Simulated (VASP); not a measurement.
SiC, 4 atoms in the cell. The structure is orthorhombic, space group Cmc2_1 (No. 36). The conventional cell has a = 3.076 Å, b = 5.328 Å, c = 5.048 Å, α = 90.00°, β = 90.00°, γ = 90.00°. Within 2.5 Å of Si (site symmetry m) lie 4 C at 1.87 to 1.95 Å. Within 2.5 Å of C (site symmetry m) lie 4 Si at 1.87 to 1.95 Å.  This cell differs from its parent crystal: atoms displaced along a vibrational mode.

```yaml
Program: VASP 6.6.1
Task: single point
Functional: LDA
Potentials_or_basis: VASP PAW LDA potentials, release 64 (Si, C)
Cutoff: 520 eV
k_mesh: 12 × 12 × 6
Occupations: gaussian, width 0.05 eV
Spin: no spin polarisation
Dipole_correction: no
Further_INCAR_settings: ALGO = Normal; EDIFF = 1e-07; NBANDS = 16
```

Potentials or basis: VASP PAW LDA potentials, release 64 (Si, C).

Launch:

```sh
$ cat potpaw_LDA.64/Si/POTCAR potpaw_LDA.64/C/POTCAR > POTCAR
$ mpirun -np 1 vasp_std > vasp.out
```

Hardware: 1 thread of Intel(R) Xeon(R) 6975P-C (Granite Rapids), on a shared host.

Question: Estimate the wall time of this run.

Answer: Run time: 35 s on 1 thread of Intel(R) Xeon(R) 6975P-C (Granite Rapids) (shared host), peak memory 0.2 GiB. Counts: scf iterations 14, k points 172.
